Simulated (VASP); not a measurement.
# KAsH6 (R-3) in VASP: single point with PBE

Aim: the single point of KAsH6 with PBE.

Everything below comes from runs of VASP 6.6.1. Logs are shortened: lines on timing, memory, paths and dates and some standing lists are left out, and cuts for length are marked.

## 1. The cell of the first run

Symmetry: R-3, No. 148, trigonal system. Conventional cell: a = 6.739 Å, b = 6.739 Å, c = 6.671 Å, α = 90.00°, β = 90.00°, γ = 120.00°. Within 3.5 Å of K (site symmetry -3) lie 12 H at 2.64 to 2.73 Å and 2 As at 3.34 Å. Within 2.1 Å of As (site symmetry -3) lie 6 H at 1.57 Å. H (site symmetry 1) has 1 As at 1.57 Å within 2.1 Å.

## 2. Single point, PBE

File INCAR:

```
PREC     = Accurate       # precision mode
ENCUT    = 500            # plane-wave cutoff, eV
EDIFF    = 1E-6           # SCF threshold, eV
ISMEAR   = -1             # smearing method
SIGMA    = 0.1            # smearing width, eV
LREAL    = F              # projectors in reciprocal space
LASPH    = T              # aspherical terms in the spheres
NELM     = 120            # most SCF steps
ALGO     = Normal         # electronic algorithm
ISIF     = 2              # what is computed and relaxed
LWAVE    = F              # write WAVECAR
LCHARG   = F              # write CHGCAR
GGA      = PE             # functional
NBANDS   = 20             # bands
GGA_COMPAT= F
```

File KPOINTS:

```
regular mesh
0
Gamma
  6 6 6
```

File POSCAR:

```
KAsH6
1.0
    3.3692980000      1.9452600000      2.2235800000
   -3.3692980000      1.9452600000      2.2235800000
    0.0000000000     -3.8905300000      2.2235800000
K As H
1 1 6
Direct
    0.5000000000      0.5000100000      0.5000000000
    0.0000000000      0.0000000000      0.0000000000
    0.2673000000      0.2254000000      0.9216000000
    0.9216000000      0.2673000000      0.2254000000
    0.2254000000      0.9216000000      0.2673000000
    0.7327000000      0.7746000000      0.0784000000
    0.0784000000      0.7327000000      0.7746000000
    0.7746000000      0.0784000000      0.7327000000
```

Potentials or basis: VASP PAW PBE potentials, release 64 (K_sv, As, H).

Launch:

```
cat potpaw_PBE.64/K_sv/POTCAR potpaw_PBE.64/As/POTCAR potpaw_PBE.64/H/POTCAR > POTCAR
mpirun -np 1 vasp_std > vasp.out
```

OUTCAR:

```text
PREC = Accurate
   ENCUT = 500
   EDIFF = 1E-6
   ISMEAR = -1
   LREAL = F
   LASPH = T
   NELM = 120
   ISIF = 2
   GGA = PE

 ion  position               nearest neighbor table
   1  0.500  0.500  0.500-   2 3.34   2 3.34
   2  0.000  0.000  0.000-   3 1.57   6 1.57   4 1.57   7 1.57   5 1.57   8 1.57   1 3.34   1 3.34

   3  0.267  0.225  0.922-   2 1.57
   4  0.922  0.267  0.225-   2 1.57
   5  0.225  0.922  0.267-   2 1.57
   6  0.733  0.775  0.078-   2 1.57
   7  0.078  0.733  0.775-   2 1.57
   8  0.775  0.078  0.733-   2 1.57

  LATTYP: Found a trigonal (rhomboedric) cell.
 ALAT       =     4.4811306271
 COS(alpha) =    -0.1306631518

  Lattice vectors:

 A1 = (   3.3692980000,   1.9452600000,   2.2235800000)
 A2 = (  -3.3692980000,   1.9452600000,   2.2235800000)
 A3 = (   0.0000000000,  -3.8905300000,   2.2235800000)

Analysis of symmetry for initial positions (statically):
=====================================================================
 Subroutine PRICEL returns:
 Original cell was already a primitive cell.

 Routine SETGRP: Setting up the symmetry group for a
 trigonal (rhombohedral) supercell.

 Subroutine GETGRP returns: Found  1 space group operations
 (whereof  1 operations were pure point group operations)
 out of a pool of 12 trial point group operations.

The static configuration has the point symmetry C_1 .

Analysis of symmetry for dynamics (positions and initial velocities):
=====================================================================
 Subroutine PRICEL returns:
 Original cell was already a primitive cell.

 Routine SETGRP: Setting up the symmetry group for a
 trigonal (rhombohedral) supercell.

 Subroutine GETGRP returns: Found  1 space group operations
 (whereof  1 operations were pure point group operations)
 out of a pool of 12 trial point group operations.

The dynamic configuration has the point symmetry C_1 .

 Subroutine INISYM returns: Found  1 space group operations
 (whereof  1 operations are pure point group operations),
 and found     1 'primitive' translations

----------------------------------------------------------------------------------------

                                     Primitive cell

  volume of cell :      87.4424

  direct lattice vectors                    reciprocal lattice vectors
     3.369298000  1.945260000  2.223580000     0.148398865  0.085678203  0.149908534
    -3.369298000  1.945260000  2.223580000    -0.148398865  0.085678203  0.149908534
     0.000000000 -3.890530000  2.223580000     0.000000000 -0.171356406  0.149908149

  length of vectors
     4.481128596  4.481128596  4.481130627     0.227674211  0.227674211  0.227674046

  position of ions in fractional coordinates (direct lattice)
     0.500000000  0.500010000  0.500000000
     0.000000000  0.000000000  0.000000000
     0.267300000  0.225400000  0.921600000
     0.921600000  0.267300000  0.225400000
     0.225400000  0.921600000  0.267300000
     0.732700000  0.774600000  0.078400000
     0.078400000  0.732700000  0.774600000
     0.774600000  0.078400000  0.732700000

  ion indices of the primitive-cell ions
   primitive index   ion index
                 1           1
                 2           2
                 3           3
                 4           4
                 5           5
                 6           6
                 7           7
                 8           8

----------------------------------------------------------------------------------------

 KPOINTS: regular mesh

Automatic generation of k-mesh.
 Grid dimensions read from file:
 generate k-points for:    6    6    6

 Generating k-lattice:

  Cartesian coordinates                     Fractional coordinates (reciprocal lattice)
     0.024733144  0.014279700  0.024984756     0.166666667  0.000000000 -0.000000000
    -0.024733144  0.014279700  0.024984756     0.000000000  0.166666667 -0.000000000
     0.000000000 -0.028559401  0.024984692    -0.000000000 -0.000000000  0.166666667

  Length of vectors
     0.037945702  0.037945702  0.037945674

  Shift w.r.t. Gamma in fractional coordinates (k-lattice)
     0.000000000  0.000000000  0.000000000

 Subroutine IBZKPT returns following result:
 ===========================================

 Found    112 irreducible k-points:

 Following reciprocal coordinates:
            Coordinates               Weight
  0.000000  0.000000  0.000000      1.000000
  0.166667  0.000000  0.000000      2.000000
  0.000000  0.166667  0.000000      2.000000
  0.000000  0.000000  0.166667      2.000000
  0.333333 -0.000000  0.000000      2.000000
 -0.000000  0.333333  0.000000      2.000000
[... 16 lines left out ...]
 -0.166667  0.500000  0.000000      2.000000
  0.166667 -0.000000  0.500000      2.000000
 [... further k-points ...]
   k-points           NKPTS =    112   k-points in BZ     NKDIM =    112   number of bands    NBANDS=     20
   number of dos      NEDOS =    301   number of ions     NIONS =      8
   total plane-waves  NPLWV =  46656
   dimension x,y,z NGX =    36 NGY =   36 NGZ =   36
   dimension x,y,z NGXF=    72 NGYF=   72 NGZF=   72
   ions per type =               1   1   6
   NGX,Y,Z   is equivalent  to a cutoff of  13.36, 13.36, 13.36 a.u.
   NGXF,Y,Z  is equivalent  to a cutoff of  26.71, 26.71, 26.71 a.u.
 SYSTEM =  unknown system
   PREC   = accura    normal or accurate (medium, high low for compatibility)
   ISTART =      0    job   : 0-new  1-cont  2-samecut
   ICHARG =      2    charge: 1-file 2-atom 10-const
   ISPIN  =      1    spin polarized calculation?
   LNONCOLLINEAR =      F non collinear calculations
   LSORBIT =      F    spin-orbit coupling
   LASPH  =      T    aspherical Exc in radial PAW
   ENCUT  =  500.0 eV  36.75 Ry    6.06 a.u.   8.17  8.17  8.17*2*pi/ulx,y,z
   NELM   =    120;   NELMIN=  2; NELMDL= -5     # of ELM steps
   EDIFF  = 0.1E-05   stopping-criterion for ELM
   LREAL  =      F    real-space projection
   EDIFFG = 0.1E-04   stopping-criterion for IOM
   NSW    =      0    number of steps for IOM
   IBRION =     -1    ionic relax: 0-MD 1-quasi-New 2-CG
   NFREE  =      0    steps in history (QN), initial steepest desc. (CG)
   ISIF   =      2    stress and relaxation
   ISYM   =      2    0-nonsym 1-usesym 2-fastsym
   POTIM  = 0.5000    time-step for ionic-motion
   TEBEG  =    0.0;   TEEND  =   0.0 temperature during run
   PSTRESS=    0.0 pullay stress
   NELECT =      20.0000    total number of electrons
   NUPDOWN=      -1.0000    fix difference up-down
   EMIN   =  10.00;   EMAX   =-10.00  energy-range for DOS
   EFERMI =   0.00;   METHOD = LEGACY
   ISMEAR =    -1;   SIGMA  =   0.10  broadening in eV -4-tet -1-fermi 0-gaus
   EFERMI_NEDOS =   21; number of points for ismear=-14 and -15
   IALGO  =     38    algorithm
   IMIX   =      4    mixing-type and parameters
     AMIX     =   0.40;   BMIX     =  1.00
     AMIX_MAG =   1.60;   BMIX_MAG =  1.00
  volume/ion in A,a.u.               =      10.93        73.76
  Fermi-wavevector in a.u.,A,eV,Ry     =   1.001177  1.891950 13.637874  1.002355
  Thomas-Fermi vector in A             =   2.133582
   LORBIT       =      0    0 simple, 1 ext, 2 COOP (PROOUT), +10 PAW based schemes
   GGA     = PE    functional components
   LHFCALC =     F    Hartree Fock is set to
   AEXX    =    0.0000 exact exchange contribution
   IVDW    =     0    specifies the selected vdW correction
   LEPSILON=     F    determine dielectric tensor
   LRPA    =     F    only Hartree local field effects (RPA)
 non-spin polarized calculation
  energy-cutoff  :      500.00
  volume of cell :       87.44
 maximum number of plane-waves:      2240
 NGX is ok and might be reduce to    36

 number of electron      20.0000002 magnetization

 Free energy of the ion-electron system (eV)
  ---------------------------------------------------
  ext. energy  EPLUGINS =         0.00000000
  ---------------------------------------------------
  free energy    TOTEN  =       -23.88178240 eV

  energy without entropy =      -23.88014593  energy(sigma->0) =      -23.88096417

 E-fermi :   0.6066     XC(G=0):  -8.1491

 val. band max:        0.0429591742   @ k =   0.1667   0.1667   0.1667
 cond. band min:       0.7738101225   @ k =   0.0000   0.0000   0.0000
 fundamental gap:      0.7308509483
 Fermi energy:         0.6066398539

 k-point     1 :       0.0000    0.0000    0.0000
  band No.  band energies     occupation
      1     -29.2289      2.00000
      2     -12.8181      2.00000
      3     -12.7080      2.00000
      4     -12.7080      2.00000
      5     -12.5031      2.00000
      6      -4.7428      2.00000
[... 12 lines left out ...]
     19       9.4546      0.00000
     20      10.2866      0.00000

 k-point     2 :       0.1667    0.0000    0.0000
  band No.  band energies     occupation
      1     -29.2280      2.00000
      2     -12.9615      2.00000
      3     -12.7337      2.00000
      4     -12.7062      2.00000
      5     -12.2838      2.00000
      6      -5.0643      2.00000
[... 12 lines left out ...]
     19       9.6147      0.00000
     20      10.2244      0.00000

 k-point     3 :       0.0000    0.1667    0.0000
  band No.  band energies     occupation
      1     -29.2280      2.00000
      2     -12.9615      2.00000
      3     -12.7337      2.00000
      4     -12.7062      2.00000
      5     -12.2838      2.00000
      6      -5.0643      2.00000
[... 12 lines left out ...]
     19       9.6147      0.00000
     20      10.2244      0.00000

 k-point     4 :       0.0000    0.0000    0.1667
  band No.  band energies     occupation
      1     -29.2280      2.00000
      2     -12.9615      2.00000
      3     -12.7337      2.00000
      4     -12.7062      2.00000
      5     -12.2838      2.00000
      6      -5.0643      2.00000
[... 429 lines left out ...]
 k-point    23 :      -0.1667    0.5000    0.0000
  band No.  band energies     occupation
      1     -29.2245      2.00000
      2     -13.1202      2.00000
      3     -12.7559      2.00000
      4     -12.7094      2.00000
      5     -11.9380      2.00000
      6      -5.8360      2.00000
[... 12 lines left out ...]
     19       9.9303      0.00000
     20      10.4011      0.00000

 k-point    24 :       0.1667   -0.0000    0.5000
  band No.  band energies     occupation
      1     -29.2245      2.00000
      2     -13.1201      2.00000
      3     -12.7568      2.00000
      4     -12.7087      2.00000
      5     -11.9380      2.00000
      6      -5.8389      2.00000
[... 12 lines left out ...]
     19       9.8849      0.00000
     20      10.4811      0.00000

 [... further k-points ...]
[... 5 lines left out ...]
  --------------------------------------------------------------------------------------
  -------------------------------------------------------------------------------------
  Total        3.5642209      3.5642898      3.0865009      0.0000037      0.0000399      0.0000006
  in kB       65.3060420     65.3073039     56.5529359      0.0000672      0.0007313      0.0000111
  external PRESSURE =      62.3887606 kB  Pullay stress =       0.0000000 kB

 VOLUME and BASIS-vectors are now :
 -----------------------------------------------------------------------------
  energy-cutoff  :      500.00
  volume of cell :       87.44
      direct lattice vectors                 reciprocal lattice vectors
     3.369298000  1.945260000  2.223580000     0.148398865  0.085678203  0.149908534
    -3.369298000  1.945260000  2.223580000    -0.148398865  0.085678203  0.149908534
     0.000000000 -3.890530000  2.223580000     0.000000000 -0.171356406  0.149908149

 POSITION                                       TOTAL-FORCE (eV/Angst)
 -----------------------------------------------------------------------------------
     -0.00003      0.00001      3.33539         0.000055     -0.000032     -0.000042
      0.00000      0.00000      0.00000        -0.000021      0.000017      0.000060
      0.14117     -2.62708      3.14481         0.102616      0.657744      0.459692
      2.20453      1.43579      3.14481        -0.620907     -0.240002      0.459675
     -2.34571      1.19127      3.14481         0.518275     -0.417716      0.459682
     -0.14117      2.62707      3.52593        -0.102609     -0.657725     -0.459700
     -2.20453     -1.43580      3.52593         0.620901      0.239985     -0.459688
      2.34571     -1.19128      3.52593        -0.518310      0.417729     -0.459678
 -----------------------------------------------------------------------------------
    total drift:                               -0.000002     -0.000002     -0.000001

  FREE ENERGIE OF THE ION-ELECTRON SYSTEM (eV)
  ---------------------------------------------------
  free  energy   TOTEN  =       -23.8817823969 eV

  energy  without entropy=      -23.8801459334  energy(sigma->0) =      -23.88096417
```

Wall time 4.8 min (1 thread of Intel Xeon 8481C, shared host); peak memory 0.33 GiB.

What came out:

```
Free energy            : -23.8818 eV
Pressure               : 6.2 GPa
Largest force          : 0.809 eV/Å
Band gap on the k mesh : 0.73 eV (least direct gap 1.13 eV)
```

Forces in eV/Å, atoms in the order of the input:
```
K    0.000  0.000  0.000
As   0.000  0.000  0.000
H    0.103  0.658  0.460
H   -0.621 -0.240  0.460
H    0.518 -0.418  0.460
H   -0.103 -0.658 -0.460
H    0.621  0.240 -0.460
H   -0.518  0.418 -0.460
```

Caveat: the cell stands under pressure. A k mesh can miss the band edges.
